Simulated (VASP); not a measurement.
# WS2 (R3m) in VASP: notebook, part 2 of 3

VASP 6.6.1. Earlier steps stand in the parts before.

**4. Single point, PBEsol+D3(BJ) (14.94 Å³/atom)**

This run uses another cell than the first one, of 14.94 Å³/atom.

Contents of INCAR:

```
PREC     = Accurate       # precision mode
ENCUT    = 520            # plane-wave cutoff, eV
EDIFF    = 1E-6           # SCF threshold, eV
ISMEAR   = 0              # smearing method
SIGMA    = 0.02           # smearing width, eV
LREAL    = False          # projectors in reciprocal space
LASPH    = True           # aspherical terms in the spheres
NELM     = 60             # most SCF steps
ALGO     = Normal         # electronic algorithm
ISIF     = 2              # what is computed and relaxed
LWAVE    = False          # write WAVECAR
LCHARG   = True           # write CHGCAR
GGA      = PS             # functional
IVDW     = 12             # dispersion correction
LELF     = True           # ELF
LVHAR    = True         
NBANDS   = 20             # bands
```

Contents of KPOINTS:

```
Automatic mesh
0
Gamma
  12 12 12
```

Contents of POSCAR:

```
WS2
1.0
    1.5313702235      0.8841370108      5.5176784369
   -1.5313702235      0.8841370108      5.5176784369
    0.0000000000     -1.7682740215      5.5176784369
W S
1 2
Direct
    0.0005556253      0.0005556253      0.0005556253
    0.2391563475      0.2391563475      0.2391563475
    0.4289880271      0.4289880271      0.4289880271
```

Potentials or basis: VASP PAW PBE potentials, release 64 (W_sv, S).

On the command line:

```bash
> cat potpaw_PBE.64/W_sv/POTCAR potpaw_PBE.64/S/POTCAR > POTCAR
> mpirun -np 1 vasp_std > vasp.out
```

OUTCAR:

```text
PREC = Accurate
   ENCUT = 520
   EDIFF = 1E-6
   ISMEAR = 0
   LREAL = False
   LASPH = True
   NELM = 60
   ISIF = 2
   GGA = PS
   IVDW = 12
 IVDW          = 12

 ion  position               nearest neighbor table
   1  0.001  0.001  0.001-   2 2.36   2 2.36   2 2.36   3 2.37   3 2.37   3 2.37
   2  0.239  0.239  0.239-   1 2.36   1 2.36   1 2.36
   3  0.429  0.429  0.429-   1 2.37   1 2.37   1 2.37

  LATTYP: Found a trigonal (rhomboedric) cell.
 ALAT       =     5.7940977165
 COS(alpha) =     0.8602928087

  Lattice vectors:

[... 744 lines left out ...]
 Edisp (eV)   -1.38440

 E8    (eV) :    -0.8993

  FORCE on cell =-STRESS in cart. coord.  units (eV):
  Direction    XX          YY          ZZ          XY          YZ          ZX
  --------------------------------------------------------------------------------------
  -------------------------------------------------------------------------------------
  Total       2.73562     2.73562     2.81322     0.00000     0.00000     0.00000
  in kB      97.78201    97.78201   100.55582     0.00000     0.00000     0.00000
  external pressure =       98.71 kB  Pullay stress =        0.00 kB

 VOLUME and BASIS-vectors are now :
 -----------------------------------------------------------------------------
  energy-cutoff  :      520.00
  volume of cell :       44.82
      direct lattice vectors                 reciprocal lattice vectors
     1.531370223  0.884137011  5.517678437     0.326504977  0.188507737  0.060411881
    -1.531370223  0.884137011  5.517678437    -0.326504977  0.188507737  0.060411881
     0.000000000 -1.768274021  5.517678437     0.000000000 -0.377015473  0.060411881

 POSITION                                       TOTAL-FORCE (eV/Angst)
 -----------------------------------------------------------------------------------
      0.00000      0.00000      0.00920         0.000000      0.000000      0.000517
      0.00000      0.00000      3.95876         0.000000     -0.000000     -0.022786
      0.00000      0.00000      7.10105         0.000000      0.000000      0.022269
 -----------------------------------------------------------------------------------
    total drift:                                0.000000     -0.000000      0.000096

  FREE ENERGIE OF THE ION-ELECTRON SYSTEM (eV)
  ---------------------------------------------------
  free  energy   TOTEN  =       -26.3502519293 eV

  energy  without entropy=      -26.3502519293  energy(sigma->0) =      -26.35025193
```

OSZICAR:

```text
N       E                     dE             d eps       ncg     rms          rms(c)
DAV:   1     0.196515443748E+03    0.19652E+03   -0.13207E+04  7560   0.133E+03
DAV:   2    -0.158769780659E+02   -0.21239E+03   -0.20537E+03  8624   0.354E+02
DAV:   3    -0.259649092608E+02   -0.10088E+02   -0.99601E+01  9416   0.712E+01
DAV:   4    -0.260967154821E+02   -0.13181E+00   -0.13170E+00  8996   0.865E+00
DAV:   5    -0.260984736558E+02   -0.17582E-02   -0.17581E-02  9328   0.107E+00    0.317E+01
DAV:   6    -0.251381084634E+02    0.96037E+00   -0.39889E+00  8484   0.145E+01    0.135E+01
DAV:   7    -0.250211973194E+02    0.11691E+00   -0.12128E+00  8008   0.608E+00    0.557E+00
DAV:   8    -0.249683518351E+02    0.52845E-01   -0.28455E-01  8536   0.354E+00    0.161E+00
DAV:   9    -0.249663564223E+02    0.19954E-02   -0.14085E-02  9284   0.802E-01    0.683E-01
DAV:  10    -0.249658848497E+02    0.47157E-03   -0.52344E-03  8756   0.513E-01    0.885E-02
DAV:  11    -0.249658469687E+02    0.37881E-04   -0.43852E-04  8532   0.150E-01    0.607E-02
DAV:  12    -0.249658497814E+02   -0.28127E-05   -0.49588E-05  9076   0.562E-02    0.187E-02
DAV:  13    -0.249658494919E+02    0.28944E-06   -0.73795E-06  8792   0.204E-02
   1 F= -.26350252E+02 E0= -.26350252E+02  d E =-.741263E-27
```

Wall time 11 min (1 thread of Intel Xeon 8259CL, shared host); peak memory 0.44 GiB.

What came out:

- Free energy: -26.3503 eV
- Pressure: 9.9 GPa
- Largest force: 0.023 eV/Å
- Band gap on the k mesh: 0.34 eV (least direct gap 1.70 eV)
- Dispersion energy per atom: -0.461 eV

Forces on the atoms (eV/Å):
```
W    0.000  0.000  0.001
S    0.000  0.000 -0.023
S    0.000  0.000  0.022
```

Stress tensor (GPa, compression positive):
```
 9.78  0.00  0.00
 0.00  9.78  0.00
 0.00  0.00 10.06
```

Caveat: the cell stands under pressure; the PAW data sets were made with another functional, which shifts forces and pressure a little; spin-orbit coupling is left out, which moves the levels of the heavy elements.

**5. Single point, PBEsol+D3(BJ) (15.43 Å³/atom)**

This run uses another cell than the first one, of 15.43 Å³/atom.

Contents of INCAR:

```
SYSTEM = WS2
PREC     = Accurate       ! precision mode
ENCUT    = 520            ! plane-wave cutoff, eV
EDIFF    = 1E-6           ! SCF threshold, eV
ISMEAR   = 0              ! smearing method
SIGMA    = 0.02           ! smearing width, eV
LREAL    = .FALSE.        ! projectors in reciprocal space
LASPH    = .TRUE.         ! aspherical terms in the spheres
NELM     = 100            ! most SCF steps
ALGO     = Normal         ! electronic algorithm
ISIF     = 2              ! what is computed and relaxed
LWAVE    = .FALSE.        ! write WAVECAR
LCHARG   = .FALSE.        ! write CHGCAR
GGA      = PS             ! functional
IVDW     = 12             ! dispersion correction
NBANDS   = 20             ! bands
```

Contents of KPOINTS:

```
Automatic mesh
0
G
  12 12 12
  0 0 0
```

Contents of POSCAR:

```
WS2
1.0
    1.5425209454      0.8905748830      5.6174744374
   -1.5425209454      0.8905748830      5.6174744374
    0.0000000000     -1.7811497661      5.6174744374
W S
1 2
Direct
    0.0005899127      0.0005899127      0.0005899127
    0.2408557640      0.2408557640      0.2408557640
    0.4272543232      0.4272543232      0.4272543232
```

Potentials or basis: VASP PAW PBE potentials, release 64 (W_sv, S).

On the command line:

```bash
> cat potpaw_PBE.64/W_sv/POTCAR potpaw_PBE.64/S/POTCAR > POTCAR
> mpirun -np 1 vasp_std > vasp.out
```

OUTCAR:

```text
SYSTEM = WS2
   PREC = Accurate
   ENCUT = 520
   EDIFF = 1E-6
   ISMEAR = 0
   LREAL = .FALSE.
   LASPH = .TRUE.
   NELM = 100
   ISIF = 2
   GGA = PS
   IVDW = 12
 IVDW          = 12

 ion  position               nearest neighbor table
   1  0.001  0.001  0.001-   2 2.37   2 2.37   2 2.37   3 2.38   3 2.38   3 2.38
   2  0.241  0.241  0.241-   1 2.37   1 2.37   1 2.37
   3  0.427  0.427  0.427-   1 2.38   1 2.38   1 2.38

  LATTYP: Found a trigonal (rhomboedric) cell.
 ALAT       =     5.8930903221
 COS(alpha) =     0.8629730660

  Lattice vectors:

 A1 = (   1.5425209454,   0.8905748830,   5.6174744374)
 A2 = (  -1.5425209454,   0.8905748830,   5.6174744374)
 A3 = (   0.0000000000,  -1.7811497661,   5.6174744374)

Analysis of symmetry for initial positions (statically):
=====================================================================
 Subroutine PRICEL returns:
 Original cell was already a primitive cell.

 Routine SETGRP: Setting up the symmetry group for a
 trigonal (rhombohedral) supercell.

 Subroutine GETGRP returns: Found  6 space group operations
 (whereof  6 operations were pure point group operations)
 out of a pool of 12 trial point group operations.

The static configuration has the point symmetry C_3v.

Analysis of symmetry for dynamics (positions and initial velocities):
=====================================================================
 Subroutine PRICEL returns:
 Original cell was already a primitive cell.

 Routine SETGRP: Setting up the symmetry group for a
 trigonal (rhombohedral) supercell.

 Subroutine GETGRP returns: Found  6 space group operations
 (whereof  6 operations were pure point group operations)
 out of a pool of 12 trial point group operations.

The dynamic configuration has the point symmetry C_3v.

 Subroutine INISYM returns: Found  6 space group operations
 (whereof  6 operations are pure point group operations),
 and found     1 'primitive' translations

----------------------------------------------------------------------------------------

                                     Primitive cell

  volume of cell :      46.3014

  direct lattice vectors                    reciprocal lattice vectors
     1.542520945  0.890574883  5.617474437     0.324144707  0.187145034  0.059338647
    -1.542520945  0.890574883  5.617474437    -0.324144707  0.187145034  0.059338647
     0.000000000 -1.781149766  5.617474437     0.000000000 -0.374290068  0.059338647

  length of vectors
     5.893090322  5.893090322  5.893090322     0.378964550  0.378964550  0.378964550

  position of ions in fractional coordinates (direct lattice)
     0.000589913  0.000589913  0.000589913
     0.240855764  0.240855764  0.240855764
     0.427254323  0.427254323  0.427254323

  ion indices of the primitive-cell ions
   primitive index   ion index
                 1           1
                 2           2
                 3           3

----------------------------------------------------------------------------------------

 KPOINTS: Automatic mesh

Automatic generation of k-mesh.
 Grid dimensions read from file:
 generate k-points for:   12   12   12

 Generating k-lattice:

  Cartesian coordinates                     Fractional coordinates (reciprocal lattice)
     0.027012059  0.015595419  0.004944887     0.083333333  0.000000000  0.000000000
    -0.027012059  0.015595419  0.004944887     0.000000000  0.083333333  0.000000000
     0.000000000 -0.031190839  0.004944887     0.000000000  0.000000000  0.083333333

  Length of vectors
     0.031580379  0.031580379  0.031580379

  Shift w.r.t. Gamma in fractional coordinates (k-lattice)
     0.000000000  0.000000000  0.000000000

 Subroutine IBZKPT returns following result:
 ===========================================

 Found    189 irreducible k-points:

 Following reciprocal coordinates:
            Coordinates               Weight
  0.000000  0.000000  0.000000      1.000000
  0.083333  0.000000  0.000000      6.000000
  0.166667  0.000000  0.000000      6.000000
  0.250000  0.000000  0.000000      6.000000
  0.333333  0.000000  0.000000      6.000000
  0.416667  0.000000  0.000000      6.000000
[... 16 lines left out ...]
  0.500000  0.166667  0.000000     12.000000
 -0.416667  0.166667 -0.000000     12.000000
 [... further k-points ...]
   k-points           NKPTS =    189   k-points in BZ     NKDIM =    189   number of bands    NBANDS=     20
   number of dos      NEDOS =    301   number of ions     NIONS =      3
   total plane-waves  NPLWV = 110592
   dimension x,y,z NGX =    48 NGY =   48 NGZ =   48
   dimension x,y,z NGXF=    96 NGYF=   96 NGZF=   96
   ions per type =               1   2
   NGX,Y,Z   is equivalent  to a cutoff of  13.54, 13.54, 13.54 a.u.
   NGXF,Y,Z  is equivalent  to a cutoff of  27.08, 27.08, 27.08 a.u.
 SYSTEM =  WS2
   PREC   = accura    normal or accurate (medium, high low for compatibility)
   ISTART =      0    job   : 0-new  1-cont  2-samecut
   ICHARG =      2    charge: 1-file 2-atom 10-const
   ISPIN  =      1    spin polarized calculation?
   LNONCOLLINEAR =      F non collinear calculations
   LSORBIT =      F    spin-orbit coupling
   LASPH  =      T    aspherical Exc in radial PAW
   ENCUT  =  520.0 eV  38.22 Ry    6.18 a.u.  10.96 10.96 10.96*2*pi/ulx,y,z
   NELM   =    100;   NELMIN=  2; NELMDL= -5     # of ELM steps
   EDIFF  = 0.1E-05   stopping-criterion for ELM
   LREAL  =      F    real-space projection
   EDIFFG = 0.1E-04   stopping-criterion for IOM
   NSW    =      0    number of steps for IOM
   IBRION =     -1    ionic relax: 0-MD 1-quasi-New 2-CG
   NFREE  =      0    steps in history (QN), initial steepest desc. (CG)
   ISIF   =      2    stress and relaxation
   ISYM   =      2    0-nonsym 1-usesym 2-fastsym
   POTIM  = 0.5000    time-step for ionic-motion
   TEBEG  =    0.0;   TEEND  =   0.0 temperature during run
   PSTRESS=    0.0 pullay stress
   NELECT =      26.0000    total number of electrons
   NUPDOWN=      -1.0000    fix difference up-down
   EMIN   =  10.00;   EMAX   =-10.00  energy-range for DOS
   EFERMI =   0.00;   METHOD = LEGACY
   ISMEAR =     0;   SIGMA  =   0.02  broadening in eV -4-tet -1-fermi 0-gaus
   EFERMI_NEDOS =   21; number of points for ismear=-14 and -15
   IALGO  =     38    algorithm
   IMIX   =      4    mixing-type and parameters
     AMIX     =   0.40;   BMIX     =  1.00
     AMIX_MAG =   1.60;   BMIX_MAG =  1.00
  volume/ion in A,a.u.               =      15.43       104.15
  Fermi-wavevector in a.u.,A,eV,Ry     =   1.350625  2.552310 24.819569  1.824187
  Thomas-Fermi vector in A             =   2.478114
   LORBIT       =      0    0 simple, 1 ext, 2 COOP (PROOUT), +10 PAW based schemes
   GGA     = PS    functional components
   LHFCALC =     F    Hartree Fock is set to
   AEXX    =    0.0000 exact exchange contribution
   IVDW    =    12    specifies the selected vdW correction
   LEPSILON=     F    determine dielectric tensor
   LRPA    =     F    only Hartree local field effects (RPA)
 non-spin polarized calculation
 Gauss-broadening in eV      SIGMA  =   0.02
  energy-cutoff  :      520.00
  volume of cell :       46.30
 maximum number of plane-waves:      1262
 NGX is ok and might be reduce to    48
   NGX = 21   NGY = 21   NGZ = 21

 number of electron      26.0000001 magnetization

 Free energy of the ion-electron system (eV)
  ---------------------------------------------------
  ext. energy  EPLUGINS =         0.00000000
  ---------------------------------------------------
  free energy    TOTEN  =       -25.08298712 eV

  energy without entropy =      -25.08298712  energy(sigma->0) =      -25.08298712

 E-fermi :   9.9788     XC(G=0): -11.9946

 val. band max:        9.6784631132   @ k =   0.5000   0.5000   0.5000
 cond. band min:      10.1486180533   @ k =  -0.1667   0.1667   0.0000
 fundamental gap:      0.4701549401
 Fermi energy:         9.9787590037

 k-point     1 :       0.0000    0.0000    0.0000
  band No.  band energies     occupation
      1     -65.1939      2.00000
      2     -29.5406      2.00000
      3     -29.2683      2.00000
      4     -29.2683      2.00000
      5      -7.0396      2.00000
      6      -4.3388      2.00000
[... 12 lines left out ...]
     19      16.7490      0.00000
[... 513 lines left out ...]
      4     -29.4457      2.00000
      5      -4.1255      2.00000
      6      -3.8259      2.00000
[... 12 lines left out ...]
     19      17.3203      0.00000
     20      17.9706      0.00000

 [... further k-points ...]

------------------------ aborting loop because EDIFF is reached ----------------------------------------

 Edisp (eV)   -1.33858

 E8    (eV) :    -0.8693

  FORCE on cell =-STRESS in cart. coord.  units (eV):
  Direction    XX          YY          ZZ          XY          YZ          ZX
  --------------------------------------------------------------------------------------
  -------------------------------------------------------------------------------------
  Total       1.64677     1.64677     1.67933     0.00000    -0.00000     0.00000
  in kB      56.98350    56.98350    58.11009     0.00000    -0.00000     0.00000
  external pressure =       57.36 kB  Pullay stress =        0.00 kB

 VOLUME and BASIS-vectors are now :
 -----------------------------------------------------------------------------
  energy-cutoff  :      520.00
  volume of cell :       46.30
      direct lattice vectors                 reciprocal lattice vectors
     1.542520945  0.890574883  5.617474437     0.324144707  0.187145034  0.059338647
    -1.542520945  0.890574883  5.617474437    -0.324144707  0.187145034  0.059338647
     0.000000000 -1.781149766  5.617474437     0.000000000 -0.374290068  0.059338647

 POSITION                                       TOTAL-FORCE (eV/Angst)
 -----------------------------------------------------------------------------------
      0.00000     -0.00000      0.00994         0.000000     -0.000000      0.000139
      0.00000     -0.00000      4.05900         0.000000      0.000000     -0.014410
      0.00000     -0.00000      7.20027         0.000000     -0.000000      0.014271
 -----------------------------------------------------------------------------------
    total drift:                                0.000000     -0.000000     -0.000037

  FREE ENERGIE OF THE ION-ELECTRON SYSTEM (eV)
  ---------------------------------------------------
  free  energy   TOTEN  =       -26.4215658297 eV

  energy  without entropy=      -26.4215658297  energy(sigma->0) =      -26.42156583
```

Run time: 9.6 min. Hardware: 1 thread of Intel Xeon 8259CL, shared host; peak memory 0.43 GiB.

Results:

```yaml
Free_energy: -26.4216 eV
Pressure: 5.7 GPa
Largest_force: 0.014 eV/Å
Band_gap_on_the_k_mesh: 0.47 eV (least direct gap 1.85 eV)
Dispersion_energy_per_atom: -0.446 eV
```

Forces in eV/Å, atoms in the order of the input:
```
W    0.000  0.000  0.000
S    0.000  0.000 -0.014
S    0.000  0.000  0.014
```

Stress tensor (GPa, compression positive):
```
5.70 0.00 0.00
0.00 5.70 0.00
0.00 0.00 5.81
```

Caveat: the cell stands under pressure; the PAW data sets were made with another functional, which shifts forces and pressure a little; spin-orbit coupling is left out, which moves the levels of the heavy elements. A k mesh can miss the band edges.

(Continued in part 3 of 3.)
